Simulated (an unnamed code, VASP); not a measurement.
# One calculation of MgF, two programs

File INCAR:

```
  ALGO = Normal
  EDIFF = 1E-6
  EDIFFG = -0.01
  ENCUT = 600
  GGA = PE
  IBRION = 2
  ISIF = 3
  ISMEAR = 0
  LASPH = T
  LCHARG = F
  LREAL = F
  LWAVE = F
  NELM = 60
  NSW = 100
  PREC = Accurate
  SIGMA = 0.1
```

The input KPOINTS:

```
k-points
0
Gamma
  18 18 18
```

File POSCAR:

```
MgF
1.0
    0.0000000000      2.5377447347      2.5377447347
    2.5377447347      0.0000000000      2.5377447347
    2.5377447347      2.5377447347      0.0000000000
Mg F
1 1
Direct
    0.0000000000      0.0000000000      0.0000000000
    0.7500000000      0.7500000000      0.7500000000
```

Input for the unnamed code:

```yaml
crystal:
  lattice:
    - [0.0, 2.5377447347, 2.5377447347]
    - [2.5377447347, 0.0, 2.5377447347]
    - [2.5377447347, 2.5377447347, 0.0]
  atoms:
    - { symbol: Mg, position: [0.0, 0.0, 0.0] }
    - { symbol: F, position: [0.75, 0.75, 0.75] }
basis:
  ecutwfc: 420
kpoints:
  mp_grid: { grid: [18, 18, 18] }
hamiltonian:
  xc: pbe
scf:
  occupations: { method: gaussian, width: 0.1 }
output:
  forces: true
  stress: true
  eigenvalues: true
relax:
  adjacent_minimum: "off"
  f_tol: 0.01
  max_steps: 80
  cell: { stress_tol: 0.05 }
```

Alike in both runs: task relaxation of cell and atoms; functional PBE; k mesh 18 × 18 × 18; occupations gaussian, width 0.1 eV; no spin polarisation.

|  | VASP | unnamed code |
| --- | --- | --- |
| version | VASP 6.6.1 | unnamed code |
| potentials or method | VASP PAW PBE potentials, release 64 (Mg, F) | scalar-relativistic, plane waves, PAW |
| plane-wave cutoff (eV) | 600 | 420 |
| valence electrons in the cell | 9 | 17 |

```csv
,VASP,unnamed code,unnamed code less VASP
"gap on the k mesh at the Fermi level, each at its own relaxed structure (eV)",none,none,-
relaxed volume (Å³/atom),15.99,16.19,+0.200
relaxed length of the cell vector where the two differ most in proportion (Å),3.563,3.578,+0.0148
```

A gap of «none» marks a metal or a gap that the smearing closes. VASP's potentials hold 9 valence electrons a cell and the unnamed code's 17, so a difference there can come from the potentials and not from the codes.

How long it took:

|  | unnamed code | VASP |
| --- | --- | --- |
| wall time | 30 s | not given |
| run on | 1 thread | 1 core |
| processor | Arm Neoverse V2 | Intel Xeon Platinum 8488C (Sapphire Rapids) |
| launch command | `dft run input.yaml --threads 1 --pin off --max-ram 2560MiB --backend cpu --events-out ev --progress --plain --runs-dir out` | `mpirun -np 1 vasp_std > vasp.out` |

Each time is that of a single run on a shared host, so it is rough. The unnamed code's time covers its whole relaxation, of 4 steps. The unnamed code was a development build.
